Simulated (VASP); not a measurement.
Wanted: the native input for a VASP 6.6.1 run.

| Item | Value |
| --- | --- |
| Task | single point |
| Functional | PBE |
| Potentials or basis | VASP PAW PBE potentials, release 64 (Si) |
| Cutoff | 400 eV |
| k mesh | 1 × 1 × 1 |
| Occupations | fermi-dirac, width 0.1 eV |
| Spin | collinear spin, ferromagnetic start |
| Starting moments | [2.0] μB |
| Dipole correction | no |
| Further INCAR settings | ALGO = Normal; EDIFF = 1e-06; NBANDS = 12 |

The structure of Si lies in POSCAR:

```
Si
1.0
    8.5000000000      0.0000000000      0.0000000000
    0.0000000000      8.5000000000      0.0000000000
    0.0000000000      0.0000000000      8.5000000000
Si
1
Direct
    0.0000000000      0.0000000000      0.0000000000
```

One way to write it, as run:

INCAR

```
SYSTEM = Si
ALGO = Normal
EDIFF = 1E-6
ENCUT = 400
GGA = PE
GGA_COMPAT = .FALSE.
ISIF = 2
ISMEAR = -1
ISPIN = 2
LASPH = .TRUE.
LCHARG = .TRUE.
LELF = .TRUE.
LORBIT = 11
LREAL = .FALSE.
LVHAR = .TRUE.
LWAVE = .FALSE.
MAGMOM = 2
NBANDS = 12
NELM = 200
PREC = Accurate
SIGMA = 0.1
```

KPOINTS

```
k-points
0
G
  1 1 1
  0 0 0
```

Potentials or basis: VASP PAW PBE potentials, release 64 (Si).

Run with:

```sh
$ cat potpaw_PBE.64/Si/POTCAR > POTCAR
$ mpirun -np 1 vasp_gam > vasp.out
```

Results of the run:

```
Gap between the frontier levels                       : zero (filled and empty bands touch)
Net moment                                            : 2.00 μB per cell
Site moments                                          : Si +0.57 μB
Valence electrons inside the program's atomic spheres : Si 1.52
```

Run time: 73 s on 1 thread of AMD EPYC 7R13 (shared host), peak memory 0.46 GiB.
